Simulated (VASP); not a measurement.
## Hf6MgO16 (a cell with a defect): single point with r2SCAN

The system is Hf6MgO16 (a cell with a defect).

```
Hf Mg O
1.0
     0.00000    5.06970    5.10173
     5.29432    0.00000    5.10173
     5.29432    5.06970    0.00000
Hf Mg O
6 1 16
Direct
  0.24696 0.02845 0.00894
  0.77805 0.99036 0.47400
  0.21559 0.05530 0.48086
  0.71495 0.52810 0.01927
  0.22206 0.50682 0.46711
  0.78292 0.99106 0.94830
  0.52676 0.55136 0.68713
  0.98100 0.27248 0.11850
  0.53164 0.85884 0.52868
  0.35409 0.41338 0.70193
  0.93072 0.93419 0.16578
  0.14036 0.38860 0.33033
  0.60776 0.91431 0.82370
  0.36961 0.67900 0.12448
  0.84994 0.15516 0.59671
  0.13654 0.85810 0.41075
  0.66830 0.33171 0.91911
  0.42861 0.06074 0.14455
  0.89440 0.60541 0.67041
  0.18206 0.16461 0.72004
  0.74152 0.67206 0.17359
  0.11866 0.80593 0.81207
  0.55722 0.28920 0.35258
```

```
Program                : VASP 6.6.1
Task                   : single point
Functional             : r2SCAN
Potentials or basis    : VASP PAW PBE potentials, release 64 (Hf_pv, Mg, O)
Cutoff                 : 580 eV
k mesh                 : 1 × 1 × 1, shifted
Occupations            : fermi-dirac, width 0.01 eV
Spin                   : no spin polarisation
Dipole correction      : no
Charge                 : -4
Further INCAR settings : ALGO = Normal; EDIFF = 1e-06; NBANDS = 96; NELECT = 162.0
```

| Item | Value |
| --- | --- |
| Largest force | 0.545 eV/Å |

Forces on the atoms (eV/Å):
```
Hf   0.222  0.280 -0.131
Hf  -0.043 -0.125  0.028
Hf  -0.060 -0.071  0.098
Hf  -0.107  0.076 -0.060
Hf  -0.203 -0.042 -0.118
Hf   0.119  0.129 -0.012
Mg  -0.015  0.028 -0.005
O   -0.109 -0.167 -0.091
O    0.208 -0.184 -0.029
O   -0.030 -0.264 -0.016
O    0.130 -0.155 -0.129
O    0.076  0.535 -0.076
O   -0.020  0.084  0.080
O    0.078  0.053  0.048
O   -0.205  0.283 -0.154
O    0.042  0.031  0.102
O    0.008  0.091 -0.044
O    0.039 -0.262 -0.115
O    0.179  0.004  0.238
O   -0.242  0.062 -0.008
O   -0.058 -0.301  0.065
O    0.046 -0.248  0.135
O   -0.054  0.164  0.194
```

Levels at points of the mesh, in eV from the Fermi level:
```
           k point  band 79  band 80  band 81  band 82  band 83  band 84
(0.25, 0.25, 0.25)    -0.30    -0.16    -0.07     0.05     5.05     5.29
```

Run time: 11 min on 1 thread of Intel(R) Xeon(R) 6975P-C (Granite Rapids), on a shared host, peak memory 0.55 GiB.

Caveat: the k points lie up to 1.06 Å⁻¹ apart; the cell carries a net charge on a neutralising background, which shifts energy and pressure; the cell is charged against a uniform background, so pressure and absolute levels hang on convention; the PAW data sets were made with another functional, which shifts forces and pressure a little; spin-orbit coupling is left out, which moves the levels of the heavy elements.
